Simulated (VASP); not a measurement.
# NaB (P1) in VASP: a series of runs, part 2 of 2

VASP 6.6.1. Earlier steps stand in the parts before.

**4. Single point, PBE**

The input, INCAR:

```
SYSTEM = NaB
PREC     = Accurate       ! precision mode
ENCUT    = 520            ! plane-wave cutoff, eV
EDIFF    = 1E-7           ! SCF threshold, eV
ISMEAR   = -1             ! smearing method
SIGMA    = 0.15           ! smearing width, eV
LREAL    = .FALSE.        ! projectors in reciprocal space
LASPH    = .TRUE.         ! aspherical terms in the spheres
NELM     = 80             ! most SCF steps
ALGO     = Normal         ! electronic algorithm
ISIF     = 2              ! what is computed and relaxed
LWAVE    = .FALSE.        ! write WAVECAR
LCHARG   = .FALSE.        ! write CHGCAR
GGA      = PE             ! functional
NBANDS   = 12             ! bands
```

The input, KPOINTS:

```
Automatic mesh
0
G
  6 6 6
  0 0 0
```

The input, POSCAR:

```
NaB
1.0
   -0.0491500000      2.7653000000      2.6300700000
    2.6486400000     -0.0261400000      2.6070700000
    2.6305600000      2.7242100000     -0.0080600000
Na B
1 1
Direct
    0.9879100000      0.0027100000      0.0092500000
    0.5021538009      0.4699009313      0.5225202255
```

Potentials or basis: VASP PAW PBE potentials, release 64 (Na_pv, B).

Launch:

```console
$ cat potpaw_PBE.64/Na_pv/POTCAR potpaw_PBE.64/B/POTCAR > POTCAR
$ mpirun -np 1 vasp_std > vasp.out
```

OUTCAR:

```text
SYSTEM = NaB
   PREC = Accurate
   ENCUT = 520
   EDIFF = 1E-7
   ISMEAR = -1
   LREAL = .FALSE.
   LASPH = .TRUE.
   NELM = 80
   ISIF = 2
   GGA = PE

 ion  position               nearest neighbor table
   1  0.988  0.003  0.009-
   2  0.502  0.470  0.523-

  LATTYP: Found a triclinic cell.
 ALAT       =     3.7952150039
 B/A-ratio  =     1.3820859478
 C/A-ratio  =     0.9978306304
 COS(alpha) =     0.0041925728
 COS(beta)  =     0.5194708723
 COS(gamma) =     0.6869511886

  Lattice vectors:

 A1 = (   0.0180800000,  -2.7503500000,   2.6151300000)
 A2 = (  -0.0310700000,   0.0149500000,   5.2452000000)
 A3 = (  -2.6305600000,  -2.7242100000,   0.0080600000)

Analysis of symmetry for initial positions (statically):
=====================================================================
 Subroutine PRICEL returns:
 Original cell was already a primitive cell.

 Routine SETGRP: Setting up the symmetry group for a
 triclinic supercell.

 Subroutine GETGRP returns: Found  1 space group operations
 (whereof  1 operations were pure point group operations)
 out of a pool of  2 trial point group operations.

[... 164 lines left out ...]
 cond. band min:       0.8064078099   @ k =   0.5000  -0.3333   0.1667
 fundamental gap:      0.0111751619
 Fermi energy:         0.8007552564

 k-point     1 :       0.0000    0.0000    0.0000
  band No.  band energies     occupation
      1     -22.2743      2.00000
      2     -22.2706      2.00000
      3     -22.2674      2.00000
      4      -6.3958      2.00000
      5       3.0688      0.00000
      6       3.1663      0.00000
      7       3.2376      0.00000
      8       8.1826      0.00000
      9      10.7133      0.00000
     10      11.1591      0.00000
     11      11.3047      0.00000
     12      13.2816      0.00000
[... 331 lines left out ...]
 k-point    24 :       0.5000    0.0000    0.1667
  band No.  band energies     occupation
      1     -22.3065      2.00000
      2     -22.2804      2.00000
      3     -22.2767      2.00000
      4      -4.5086      2.00000
      5      -0.7368      1.99993
      6       1.7153      0.00449
      7       2.4907      0.00003
      8       8.6903      0.00000
      9      10.0353      0.00000
     10      11.2141      0.00000
     11      12.4124      0.00000
     12      15.0997      0.00000

 [... further k-points ...]
[... 5 lines left out ...]
  --------------------------------------------------------------------------------------
  -------------------------------------------------------------------------------------
  Total        0.2353069     -0.3001606      0.5545939     -0.0344714      0.0319666     -0.0434235
  in kB        9.7845014    -12.4812408     23.0610522     -1.4333853      1.3292317     -1.8056320
  external PRESSURE =       6.7881043 kB  Pullay stress =       0.0000000 kB

 VOLUME and BASIS-vectors are now :
 -----------------------------------------------------------------------------
  energy-cutoff  :      520.00
  volume of cell :       38.53
      direct lattice vectors                 reciprocal lattice vectors
    -0.049150000  2.765300000  2.630070000    -0.184320593  0.178543548  0.189049785
     2.648640000 -0.026140000  2.607070000     0.186530672 -0.179549466  0.192267172
     2.630560000  2.724210000 -0.008060000     0.188890595  0.184119470 -0.190056386

 POSITION                                       TOTAL-FORCE (eV/Angst)
 -----------------------------------------------------------------------------------
     -0.01705      2.75700      2.60526        -0.135968      0.125926     -0.142198
      2.59444      2.79978      2.54155         0.135968     -0.125926      0.142198
 -----------------------------------------------------------------------------------
    total drift:                                0.000241     -0.000457      0.000195

  FREE ENERGIE OF THE ION-ELECTRON SYSTEM (eV)
  ---------------------------------------------------
  free  energy   TOTEN  =        -4.3217911623 eV

  energy  without entropy=       -4.2361456178  energy(sigma->0) =       -4.27896839
```

stdout:

```text
POSCAR found type information on POSCAR NaB
 POSCAR found :  2 types and       2 ions
 scaLAPACK will be used
 LDA part: xc-table for (Slater+PW92), standard interpolation
 POSCAR, INCAR and KPOINTS ok, starting setup
 FFT: planning ... GRIDC
 FFT: planning ... GRID_SOFT
 FFT: planning ... GRID
 WAVECAR not read
 entering main loop
```

Run time: 68 s. Hardware: 1 thread of AMD EPYC 7R13, shared host; peak memory 0.15 GiB.

Results:

- Free energy: -4.3218 eV
- Pressure: 0.7 GPa
- Largest force: 0.234 eV/Å
- Band gap on the k mesh: zero (bands 5 and 6 overlap by 2.98 eV)

Forces on the atoms (eV/Å):
```
Na  -0.136  0.126 -0.142
B    0.136 -0.126  0.142
```

Levels at points of the mesh, in eV from the Fermi level:
| k point | band 1 | band 2 | band 3 | band 4 | band 5 | band 6 | band 7 | band 8 | band 9 | band 10 |
| --- | --- | --- | --- | --- | --- | --- | --- | --- | --- | --- |
| (0.00, 0.00, 0.00) | -23.08 | -23.07 | -23.07 | -7.20 | 2.27 | 2.37 | 2.44 | 7.38 | 9.91 | 10.36 |
| (0.50, 0.00, 0.00) | -23.11 | -23.08 | -23.07 | -5.36 | -2.00 | 1.76 | 1.90 | 7.14 | 10.27 | 10.76 |
| (0.00, 0.50, 0.00) | -23.11 | -23.08 | -23.08 | -5.30 | -1.96 | 1.71 | 1.80 | 7.05 | 10.21 | 10.61 |
| (0.50, 0.50, 0.00) | -23.11 | -23.09 | -23.08 | -4.70 | -1.37 | 0.72 | 1.01 | 5.88 | 6.80 | 11.64 |
| (0.00, 0.00, 0.50) | -23.11 | -23.08 | -23.07 | -5.26 | -1.94 | 1.59 | 1.83 | 6.90 | 9.92 | 10.73 |
| (0.50, 0.00, 0.50) | -23.10 | -23.09 | -23.08 | -4.92 | -1.56 | 1.03 | 1.17 | 6.21 | 7.04 | 11.31 |
| (0.00, 0.50, 0.50) | -23.11 | -23.09 | -23.08 | -4.76 | -1.43 | 0.83 | 1.06 | 6.02 | 6.84 | 11.52 |
| (0.50, 0.50, 0.50) | -23.12 | -23.08 | -23.08 | -5.23 | -1.92 | 1.60 | 1.77 | 6.88 | 9.91 | 10.61 |

**5. The runs side by side**

```csv
cell,gap on the mesh (eV),pressure (GPa),largest force (eV/Å)
"as given, atomic positions A",none,0.7,0.23
"as given, atomic positions B",none,0.7,0.22
"as given, atomic positions C",none,0.7,0.23
```

Alike in all rows: task single point; level PBE; potentials or basis VASP PAW PBE potentials, release 64 (Na_pv, B); no spin polarisation; k mesh 6 × 6 × 6; cutoff (eV) 520; smearing fermi-dirac 0.15 eV.

Total energies depend on the potentials used, so only differences within one code and one set of settings carry meaning.
